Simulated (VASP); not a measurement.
A run of VASP 6.6.1 is set up as follows.

Contents of INCAR:

```
SYSTEM = SiHgRh
PREC = Accurate
ENCUT = 520
EDIFF = 1E-6
ISMEAR = 0
SIGMA = 0.1
LREAL = .FALSE.
LASPH = .TRUE.
NELM = 100
ALGO = Fast
ISIF = 2
LWAVE = .FALSE.
LCHARG = .FALSE.
GGA = PE
NBANDS = 40
```

KPOINTS

```
Automatic mesh
0
G
  6 4 4
  0 0 0
```

File POSCAR:

```
SiHgRh
1.0
    3.5217329037      0.0150182065     -0.0367252456
   -0.0227452590      4.5771461011     -0.0944692601
   -1.6777331679     -1.6580062280      6.6070096550
Si Hg Rh
2 2 2
Direct
    0.8552105749      0.6402778814      0.7940011204
    0.6460964214      0.7736335854      0.3756991292
    0.1834586736      0.3068608387      0.4506444920
    0.4754819330      0.0740562646      0.0341735139
    0.8110269863      0.1036968974      0.7056039608
    0.0287254110      0.6014745324      0.1398777835
```

Potentials or basis: VASP PAW PBE potentials, release 64 (Si, Hg, Rh_pv).

Launch:

```console
$ cat potpaw_PBE.64/Si/POTCAR potpaw_PBE.64/Hg/POTCAR potpaw_PBE.64/Rh_pv/POTCAR > POTCAR
$ mpirun -np 1 vasp_std > vasp.out
```

What does it give for the band gap on the k mesh?

Zero (bands 31 and 32 overlap by 0.39 eV).

Estimate the pressure.

0.5 GPa.

Predict the largest force.

0.027 eV/Å.

Forces on the atoms (eV/Å):
```
Si  -0.001 -0.001  0.004
Si   0.002 -0.001 -0.011
Hg   0.000  0.011 -0.006
Hg   0.000  0.000  0.015
Rh  -0.003 -0.027  0.004
Rh   0.002  0.018 -0.007
```

Caveat: spin-orbit coupling is left out, which moves the levels of the heavy elements.

Timing: the PBE single point behind this (6 atoms in its input) needed 8.5 min of wall time on one MPI rank of Intel Xeon 8259CL. The host was shared, so the time is rough.
